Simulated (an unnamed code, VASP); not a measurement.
One calculation of AlCu3, two programs

Contents of INCAR:

```
SYSTEM = AlCu3
PREC = Accurate
ENCUT = 520
EDIFF = 1E-6
ISMEAR = 0
SIGMA = 0.15
LREAL = .FALSE.
LASPH = .TRUE.
NELM = 100
ALGO = Fast
ISIF = 2
LWAVE = .FALSE.
LCHARG = .FALSE.
GGA = CA
NBANDS = 26
```

Contents of KPOINTS:

```
Automatic mesh
0
G
  14 14 14
  0 0 0
```

POSCAR

```
AlCu3
1.0
    0.3419548981      2.9117562366      2.9117562366
    2.9117562366      0.3419548981      2.9117562366
    2.9117562366      2.9117562366      0.3419548981
Al Cu
1 3
Direct
    0.0000000000      0.0000000000      0.0000000000
    0.5000000000      0.5000000000      0.5000000000
    0.2500000000      0.2500000000      0.2500000000
    0.7500000000      0.7500000000      0.7500000000
```

Input for the unnamed code:

```yaml
crystal:
  lattice:
    - [0.3419548981, 2.9117562366, 2.9117562366]
    - [2.9117562366, 0.3419548981, 2.9117562366]
    - [2.9117562366, 2.9117562366, 0.3419548981]
  atoms:
    - { symbol: Al, position: [0.0, 0.0, 0.0] }
    - { symbol: Cu, position: [0.5, 0.5, 0.5] }
    - { symbol: Cu, position: [0.25, 0.25, 0.25] }
    - { symbol: Cu, position: [0.75, 0.75, 0.75] }
basis:
  ecutwfc: 520.0
kpoints:
  mp_grid: { grid: [14, 14, 14] }
hamiltonian:
  xc: lda
  pseudopotentials: { kind: paw, paw: { folder: soft_1 } }
scf:
  occupations: { method: gaussian, width: 0.15 }
output:
  forces: true
  stress: true
  eigenvalues: true
```

Alike in both runs: task single point; functional LDA; k mesh 14 × 14 × 14; occupations gaussian, width 0.15 eV; no spin polarisation.

|  | VASP | unnamed code |
| --- | --- | --- |
| version | VASP 6.6.1 | unnamed code |
| potentials or method | VASP PAW LDA potentials, release 64 (Al, Cu) | scalar-relativistic, plane waves, PAW |
| plane-wave cutoff (eV) | 520 | 520 |
| valence electrons in the cell | 36 | 60 |

VASP gave:

```
gap on the k mesh at the Fermi level (eV) : none
rms of the force components (eV/Å)        : 0.011
```

Which values does the unnamed code return?

gap on the k mesh at the Fermi level (eV): none; rms of the force components (eV/Å): 0.014.

The unnamed code warns that its potentials were made for another functional, while VASP's fit it. LDA's correlation is that of Perdew and Zunger in VASP and of Perdew and Wang (1992) in the unnamed code. Atom by atom the forces differ by 0.003 eV/Å (rms over components). A gap of «none» marks a metal or a gap that the smearing closes. VASP's potentials hold 36 valence electrons a cell and the unnamed code's 60, so a difference there can come from the potentials and not from the codes.

Run times:

|  | unnamed code | VASP |
| --- | --- | --- |
| wall time | 44 s | not given |
| run on | 2 threads | 1 core |
| processor | Arm Neoverse N1 | Intel Xeon 6975P-C (Granite Rapids) |
| launch command | `dft run input.yaml --threads 2 --pin off --max-ram 4096MiB --backend cpu --events-out ev --progress --plain --runs-dir out` | `mpirun -np 1 vasp_std > vasp.out` |

Each run was timed once on a host shared with other jobs, which can slow it. A run may also have computed things that aren't shown. The unnamed code was a development build.
